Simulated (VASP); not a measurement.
# MgS (F-43m) in VASP: single point with LDA

Aim: the single point of MgS with LDA.

Program: VASP 6.6.1. These are calculated values, not measurements. Logs are shortened: lines on timing, memory, paths and dates and some standing lists are left out, and cuts for length are marked.

**1. The cell of the first run**

It takes space group F-43m (No. 216, cubic). Conventional cell: a = 5.666 Å, b = 5.666 Å, c = 5.666 Å, α = 90.00°, β = 90.00°, γ = 90.00°. Within 3.2 Å of Mg (site symmetry -43m) lie 4 S at 2.45 Å. S (site symmetry -43m) has 4 Mg at 2.45 Å within 3.2 Å.

**2. Single point, LDA**

INCAR reads:

```
SYSTEM = MgS
PREC = Accurate
ENCUT = 600
EDIFF = 1E-6
ISMEAR = 1
SIGMA = 0.1
LREAL = .FALSE.
LASPH = .TRUE.
NELM = 120
ALGO = Normal
ISIF = 2
LWAVE = .FALSE.
LCHARG = .FALSE.
GGA = CA
NBANDS = 16
GGA_COMPAT = .FALSE.
```

KPOINTS reads:

```
Automatic mesh
0
G
  4 4 4
  0 0 0
```

POSCAR reads:

```
MgS
1.0
    0.0000000000      2.8331200000      2.8331200000
    2.8331200000      0.0000000000      2.8331200000
    5.6662400000      5.6662400000      0.0000000000
Mg S
2 2
Direct
    0.0000000000      0.0000000000      0.0000000000
    0.0000000000      0.0000000000      0.5000000000
    0.7500000000      0.7500000000      0.3750000000
    0.7500000000      0.7500000000      0.8750000000
```

Potentials or basis: VASP PAW LDA potentials, release 64 (Mg, S).

Run with:

```
> cat potpaw_LDA.64/Mg/POTCAR potpaw_LDA.64/S/POTCAR > POTCAR
> mpirun -np 1 vasp_std > vasp.out
```

OUTCAR:

```text
SYSTEM = MgS
   PREC = Accurate
   ENCUT = 600
   EDIFF = 1E-6
   ISMEAR = 1
   LREAL = .FALSE.
   LASPH = .TRUE.
   NELM = 120
   ISIF = 2
   GGA = CA

 ion  position               nearest neighbor table
   1  0.000  0.000  0.000-   4 2.45   4 2.45   3 2.45   4 2.45
   2  0.000  0.000  0.500-   3 2.45   3 2.45   4 2.45   3 2.45
   3  0.750  0.750  0.375-   1 2.45   2 2.45   2 2.45   2 2.45
   4  0.750  0.750  0.875-   2 2.45   1 2.45   1 2.45   1 2.45

  LATTYP: Found a trigonal (rhomboedric) cell.
 ALAT       =     6.9396983801
 COS(alpha) =     0.8333333333

  Lattice vectors:

 A1 = (   5.6662400000,   2.8331200000,  -2.8331200000)
 A2 = (   2.8331200000,   2.8331200000,  -5.6662400000)
 A3 = (   2.8331200000,   5.6662400000,  -2.8331200000)

Analysis of symmetry for initial positions (statically):
=====================================================================
 Subroutine PRICEL returns following result:

  LATTYP: Found a face centered cubic cell.
 ALAT       =     5.6662400000

  Lattice vectors:

 A1 = (   0.0000000000,   2.8331200000,   2.8331200000)
 A2 = (   2.8331200000,   0.0000000000,   2.8331200000)
 A3 = (   2.8331200000,   2.8331200000,   0.0000000000)

   2 primitive cells build up your supercell.

 Routine SETGRP: Setting up the symmetry group for a
 trigonal (rhombohedral) supercell.

 Subroutine GETGRP returns: Found  6 space group operations
 (whereof  6 operations were pure point group operations)
 out of a pool of 12 trial point group operations.

The static configuration has the point symmetry C_3v.

Analysis of symmetry for dynamics (positions and initial velocities):
=====================================================================
 Subroutine PRICEL returns following result:

  LATTYP: Found a face centered cubic cell.
 ALAT       =     5.6662400000

  Lattice vectors:

 A1 = (   0.0000000000,   2.8331200000,   2.8331200000)
 A2 = (   2.8331200000,   0.0000000000,   2.8331200000)
 A3 = (   2.8331200000,   2.8331200000,   0.0000000000)

   2 primitive cells build up your supercell.

 Routine SETGRP: Setting up the symmetry group for a
 trigonal (rhombohedral) supercell.

 Subroutine GETGRP returns: Found  6 space group operations
 (whereof  6 operations were pure point group operations)
 out of a pool of 12 trial point group operations.

The dynamic configuration has the point symmetry C_3v.

 Subroutine INISYM returns: Found  6 space group operations
 (whereof  6 operations are pure point group operations),
 and found     2 'primitive' translations

----------------------------------------------------------------------------------------

                                     Primitive cell

  volume of cell :      45.4805

  direct lattice vectors                    reciprocal lattice vectors
     0.000000000  2.833120000  2.833120000    -0.176483876  0.176483876  0.176483876
     2.833120000  0.000000000  2.833120000     0.176483876 -0.176483876  0.176483876
     2.833120000  2.833120000  0.000000000     0.176483876  0.176483876 -0.176483876

  length of vectors
     4.006636728  4.006636728  4.006636728     0.305679041  0.305679041  0.305679041

  position of ions in fractional coordinates (direct lattice)
     0.000000000  0.000000000  0.000000000
     0.750000000  0.750000000  0.750000000

  ion indices of the primitive-cell ions
   primitive index   ion index
                 1           1
                 2           4

----------------------------------------------------------------------------------------

 KPOINTS: Automatic mesh

Automatic generation of k-mesh.
 Grid dimensions read from file:
 generate k-points for:    4    4    4

 Generating k-lattice:

  Cartesian coordinates                     Fractional coordinates (reciprocal lattice)
    -0.044120969  0.044120969  0.044120969     0.250000000  0.000000000  0.000000000
     0.044120969 -0.044120969  0.044120969     0.000000000  0.250000000  0.000000000
     0.022060485  0.022060485 -0.022060485     0.000000000  0.000000000  0.250000000

  Length of vectors
     0.076419760  0.076419760  0.038209880

  Shift w.r.t. Gamma in fractional coordinates (k-lattice)
     0.000000000  0.000000000  0.000000000

 Subroutine IBZKPT returns following result:
 ===========================================

 Found     13 irreducible k-points:

 Following reciprocal coordinates:
            Coordinates               Weight
  0.000000  0.000000  0.000000      1.000000
  0.250000  0.000000  0.000000      6.000000
  0.500000  0.000000  0.000000      3.000000
  0.250000  0.250000  0.000000      6.000000
  0.500000  0.250000  0.000000      6.000000
 -0.250000  0.250000  0.000000      6.000000
  0.000000  0.000000  0.250000      2.000000
  0.250000  0.000000  0.250000      6.000000
  0.500000  0.000000  0.250000      6.000000
 -0.250000  0.000000  0.250000      6.000000
  0.500000  0.250000  0.250000     12.000000
  0.000000  0.000000  0.500000      1.000000
  0.500000  0.000000  0.500000      3.000000
   k-points           NKPTS =     13   k-points in BZ     NKDIM =     13   number of bands    NBANDS=     16
   number of dos      NEDOS =    301   number of ions     NIONS =      4
   total plane-waves  NPLWV =  65536
   dimension x,y,z NGX =    32 NGY =   32 NGZ =   64
   dimension x,y,z NGXF=    64 NGYF=   64 NGZF=  128
   ions per type =               2   2
   NGX,Y,Z   is equivalent  to a cutoff of  13.28, 13.28, 13.28 a.u.
   NGXF,Y,Z  is equivalent  to a cutoff of  26.56, 26.56, 26.56 a.u.
 SYSTEM =  MgS
   PREC   = accura    normal or accurate (medium, high low for compatibility)
   ISTART =      0    job   : 0-new  1-cont  2-samecut
   ICHARG =      2    charge: 1-file 2-atom 10-const
   ISPIN  =      1    spin polarized calculation?
   LNONCOLLINEAR =      F non collinear calculations
   LSORBIT =      F    spin-orbit coupling
   LASPH  =      T    aspherical Exc in radial PAW
   ENCUT  =  600.0 eV  44.10 Ry    6.64 a.u.   8.00  8.00 16.00*2*pi/ulx,y,z
   NELM   =    120;   NELMIN=  2; NELMDL= -5     # of ELM steps
   EDIFF  = 0.1E-05   stopping-criterion for ELM
   LREAL  =      F    real-space projection
   EDIFFG = 0.1E-04   stopping-criterion for IOM
   NSW    =      0    number of steps for IOM
   IBRION =     -1    ionic relax: 0-MD 1-quasi-New 2-CG
   NFREE  =      0    steps in history (QN), initial steepest desc. (CG)
   ISIF   =      2    stress and relaxation
   ISYM   =      2    0-nonsym 1-usesym 2-fastsym
   POTIM  = 0.5000    time-step for ionic-motion
   TEBEG  =    0.0;   TEEND  =   0.0 temperature during run
   PSTRESS=    0.0 pullay stress
   NELECT =      16.0000    total number of electrons
   NUPDOWN=      -1.0000    fix difference up-down
   EMIN   =  10.00;   EMAX   =-10.00  energy-range for DOS
   EFERMI =   0.00;   METHOD = LEGACY
   ISMEAR =     1;   SIGMA  =   0.10  broadening in eV -4-tet -1-fermi 0-gaus
   EFERMI_NEDOS =   21; number of points for ismear=-14 and -15
   IALGO  =     38    algorithm
   IMIX   =      4    mixing-type and parameters
     AMIX     =   0.40;   BMIX     =  1.00
     AMIX_MAG =   1.60;   BMIX_MAG =  1.00
  volume/ion in A,a.u.               =      22.74       153.46
  Fermi-wavevector in a.u.,A,eV,Ry     =   0.917269  1.733386 11.447693  0.841382
  Thomas-Fermi vector in A             =   2.042218
   LORBIT       =      0    0 simple, 1 ext, 2 COOP (PROOUT), +10 PAW based schemes
   GGA     = CA    functional components
   LHFCALC =     F    Hartree Fock is set to
   AEXX    =    0.0000 exact exchange contribution
   IVDW    =     0    specifies the selected vdW correction
   LEPSILON=     F    determine dielectric tensor
   LRPA    =     F    only Hartree local field effects (RPA)
 non-spin polarized calculation
 Methfessel and Paxton  Order N= 1 SIGMA  =   0.10
  energy-cutoff  :      600.00
  volume of cell :       90.96
 maximum number of plane-waves:      3062
   NGX = 17   NGY = 17   NGZ = 33

 number of electron      16.0000001 magnetization

 Free energy of the ion-electron system (eV)
  ---------------------------------------------------
  ext. energy  EPLUGINS =         0.00000000
  ---------------------------------------------------
  free energy    TOTEN  =       -18.73970996 eV

  energy without entropy =      -18.74065011  energy(sigma->0) =      -18.74002335

 E-fermi :   0.9510     XC(G=0):  -8.7511

 val. band max:        0.8864803624   @ k =   0.0000   0.0000   0.0000
 cond. band min:       4.0650534121   @ k =   0.0000   0.0000   0.0000
 fundamental gap:      3.1785730497
 Fermi energy:         0.9509757620

 k-point     1 :       0.0000    0.0000    0.0000
  band No.  band energies     occupation
      1     -10.3440      2.00000
      2      -9.6452      2.00000
      3      -2.3220      2.00000
      4       0.5526      2.00000
      5       0.5526      2.00000
      6       0.8849      1.89075
[... 8 lines left out ...]
     15       8.6418      0.00000
     16       9.2416      0.00000

 k-point     2 :       0.2500    0.0000    0.0000
  band No.  band energies     occupation
      1     -10.0233      2.00000
      2      -9.5392      2.00000
      3      -1.8295      2.00000
      4      -1.0245      2.00000
      5      -0.4699      2.00000
      6       0.1585      2.00000
[... 8 lines left out ...]
     15       9.1720      0.00000
     16      10.0083      0.00000

 k-point     3 :       0.5000    0.0000    0.0000
  band No.  band energies     occupation
      1      -9.6452      2.00000
      2      -9.4198      2.00000
      3      -2.3211      2.00000
      4      -1.9950      2.00000
      5      -0.1709      2.00000
      6      -0.1700      2.00000
[... 8 lines left out ...]
     15      11.7483      0.00000
     16      12.8699      0.00000

 k-point     4 :       0.2500    0.2500    0.0000
  band No.  band energies     occupation
      1      -9.9178      2.00000
      2      -9.6644      2.00000
      3      -1.6040      2.00000
      4      -0.9153      2.00000
      5      -0.5497      2.00000
      6       0.3026      2.00000
[... 8 lines left out ...]
     15       9.4232      0.00000
     16      10.1696      0.00000

 k-point     5 :       0.5000    0.2500    0.0000
  band No.  band energies     occupation
      1      -9.5392      2.00000
      2      -9.5392      2.00000
      3      -1.8288      2.00000
      4      -1.8288      2.00000
      5      -0.4699      2.00000
      6      -0.4699      2.00000
[... 8 lines left out ...]
     15      10.0080      0.00000
     16      10.0080      0.00000

 k-point     6 :      -0.2500    0.2500    0.0000
  band No.  band energies     occupation
      1      -9.6644      2.00000
      2      -9.4106      2.00000
      3      -1.6034      2.00000
      4      -1.4704      2.00000
      5      -0.9949      2.00000
      6      -0.5497      2.00000
[... 8 lines left out ...]
     15       9.1893      0.00000
     16       9.4232      0.00000

 k-point     7 :       0.0000    0.0000    0.2500
  band No.  band energies     occupation
      1     -10.2547      2.00000
      2      -9.7634      2.00000
      3      -1.9653      2.00000
      4       0.1721      2.00000
      5       0.5964      2.00001
      6       0.5964      2.00001
[... 8 lines left out ...]
     15       8.8192      0.00000
     16       9.0093      0.00000

 k-point     8 :       0.2500    0.0000    0.2500
  band No.  band energies     occupation
      1     -10.0408      2.00000
      2      -9.5184      2.00000
      3      -1.8156      2.00000
      4      -0.7752      2.00000
      5      -0.7183      2.00000
      6       0.3054      2.00000
[... 8 lines left out ...]
     15       9.4466      0.00000
     16       9.6638      0.00000

 k-point     9 :       0.5000    0.0000    0.2500
  band No.  band energies     occupation
      1      -9.6155      2.00000
      2      -9.4563      2.00000
      3      -2.1619      2.00000
      4      -1.8545      2.00000
      5      -0.4256      2.00000
      6      -0.0791      2.00000
[... 8 lines left out ...]
     15      10.7206      0.00000
     16      11.6798      0.00000

 k-point    10 :      -0.2500    0.0000    0.2500
  band No.  band energies     occupation
      1      -9.8735      2.00000
      2      -9.7118      2.00000
      3      -1.4671      2.00000
      4      -1.3694      2.00000
      5      -0.0011      2.00000
      6       0.1573      2.00000
[... 8 lines left out ...]
     15       9.0394      0.00000
     16      10.3864      0.00000

 k-point    11 :       0.5000    0.2500    0.2500
  band No.  band energies     occupation
      1      -9.6281      2.00000
      2      -9.4486      2.00000
      3      -1.7425      2.00000
      4      -1.6650      2.00000
      5      -0.8659      2.00000
      6      -0.3411      2.00000
[... 8 lines left out ...]
     15       9.7523      0.00000
     16      10.3873      0.00000

 k-point    12 :       0.0000    0.0000    0.5000
  band No.  band energies     occupation
      1     -10.0232      2.00000
      2     -10.0232      2.00000
      3      -1.0254      2.00000
      4      -1.0254      2.00000
      5       0.7088      2.00326
      6       0.7088      2.00326
[... 8 lines left out ...]
     15       8.8602      0.00000
     16       8.8602      0.00000

 k-point    13 :       0.5000    0.0000    0.5000
  band No.  band energies     occupation
      1      -9.5392      2.00000
      2      -9.5392      2.00000
      3      -1.8286      2.00000
      4      -1.8286      2.00000
      5      -0.4710      2.00000
      6      -0.4710      2.00000
[... 8 lines left out ...]
     15      10.0080      0.00000
     16      10.0080      0.00000

------------------------ aborting loop because EDIFF is reached ----------------------------------------

  FORCE on cell =-STRESS in cart. coord.  units (eV):
  Direction    XX          YY          ZZ          XY          YZ          ZX
  --------------------------------------------------------------------------------------
  -------------------------------------------------------------------------------------
  Total       -1.4006858     -1.4006858     -1.4006858     -0.0322595      0.0322595      0.0322595
  in kB      -24.6715482    -24.6715482    -24.6715482     -0.5682163      0.5682163      0.5682163
  external PRESSURE =     -24.6715482 kB  Pullay stress =       0.0000000 kB

 VOLUME and BASIS-vectors are now :
 -----------------------------------------------------------------------------
  energy-cutoff  :      600.00
  volume of cell :       90.96
      direct lattice vectors                 reciprocal lattice vectors
     0.000000000  2.833120000  2.833120000    -0.176483876  0.176483876  0.176483876
     2.833120000  0.000000000  2.833120000     0.176483876 -0.176483876  0.176483876
     5.666240000  5.666240000  0.000000000     0.088241938  0.088241938 -0.088241938

 POSITION                                       TOTAL-FORCE (eV/Angst)
 -----------------------------------------------------------------------------------
      0.00000      0.00000      0.00000        -0.002424     -0.002424      0.002424
      2.83312      2.83312      0.00000        -0.002424     -0.002424      0.002424
      4.24968      4.24968      4.24968         0.002424      0.002424     -0.002424
      7.08280      7.08280      4.24968         0.002424      0.002424     -0.002424
 -----------------------------------------------------------------------------------
    total drift:                               -0.000005     -0.000005      0.000005

  FREE ENERGIE OF THE ION-ELECTRON SYSTEM (eV)
  ---------------------------------------------------
  free  energy   TOTEN  =       -18.7397099641 eV

  energy  without entropy=      -18.7406501144  energy(sigma->0) =      -18.74002335
```

It took 24 s on 1 thread of Intel Xeon 8481C, shared host; peak memory 0.21 GiB.

Results:

- Free energy: -18.7397 eV
- Pressure: -2.5 GPa
- Band gap on the k mesh: 3.18 eV

Levels at points of the mesh, in eV from the valence-band top:
| k point | band 5 | band 6 | band 7 | band 8 | band 9 | band 10 | band 11 | band 12 |
| --- | --- | --- | --- | --- | --- | --- | --- | --- |
| (0.00, 0.00, 0.00) | -0.33 | 0.00 | 0.00 | 0.00 | 3.18 | 4.86 | 7.45 | 7.45 |
| (0.50, 0.00, 0.00) | -1.06 | -1.06 | -0.34 | -0.33 | 3.65 | 4.86 | 5.42 | 7.45 |
| (0.00, 0.00, 0.50) | -0.18 | -0.18 | -0.18 | -0.18 | 4.72 | 4.72 | 7.58 | 7.58 |
| (0.50, 0.00, 0.50) | -1.36 | -1.36 | -0.73 | -0.73 | 4.99 | 4.99 | 6.78 | 6.78 |

Caveat: the k points lie up to 0.46 Å⁻¹ apart.
